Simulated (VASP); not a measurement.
A run of VASP 6.6.1 is set up as follows.

INCAR

```
SYSTEM = SnHSeS
  PREC = Accurate
  ENCUT = 400
  EDIFF = 1E-6
  ISMEAR = 0
  SIGMA = 0.05
  LREAL = .False.
  LASPH = .True.
  NELM = 200
  ALGO = Normal
  ISIF = 2
  LWAVE = .False.
  LCHARG = .False.
  ISPIN = 2
  MAGMOM = 0 0 0 1
  LORBIT = 11
  LDIPOL = .True.
  IDIPOL = 3
  DIPOL = 0.5 0.5 0.338
  GGA = PE
  IVDW = 12
  NBANDS = 26
  GGA_COMPAT = .False.
  NELMDL = -8
```

The input KPOINTS:

```
regular mesh
0
Gamma
  9 9 1
  0 0 0
```

File POSCAR:

```
SnHSeS
1.0
    3.6702597540      0.0000000000      0.0000000000
   -1.8351298770      3.1785381854      0.0000000000
    0.0000000000      0.0000000000     20.3330043968
Sn S Se H
1 1 1 1
Direct
    0.0000000000      0.0000000000      0.2826327887
    0.3333333333      0.6666666667      0.3606453947
    0.3333333333      0.6666666667      0.1967244939
    1.2222222222     -0.2222222222      0.5135986888
```

Potentials or basis: VASP PAW PBE potentials, release 64 (Sn_d, S, Se, H).

Launch:

```console
$ cat potpaw_PBE.64/Sn_d/POTCAR potpaw_PBE.64/S/POTCAR potpaw_PBE.64/Se/POTCAR potpaw_PBE.64/H/POTCAR > POTCAR
$ mpirun -np 1 vasp_std > vasp.out
```

Q: What does it give for the dispersion energy per atom?

A: -0.193 eV.

Q: Estimate the largest force.

A: 0.019 eV/Å.

Q: Predict the band gap on the k mesh.

A: 0.22 eV (least direct gap 0.57 eV).

Forces on the atoms (eV/Å):
```
Sn   0.000  0.000  0.006
S    0.015 -0.009  0.008
Se  -0.006  0.004 -0.008
H   -0.009  0.005 -0.006
```

Caveat: spin-orbit coupling is left out, which moves the levels of the heavy elements.

Timing: the PBE+D3(BJ) single point behind this (4 atoms in its input) took 11 min on one MPI rank of virtual AMD Turin. The host was shared with other jobs.
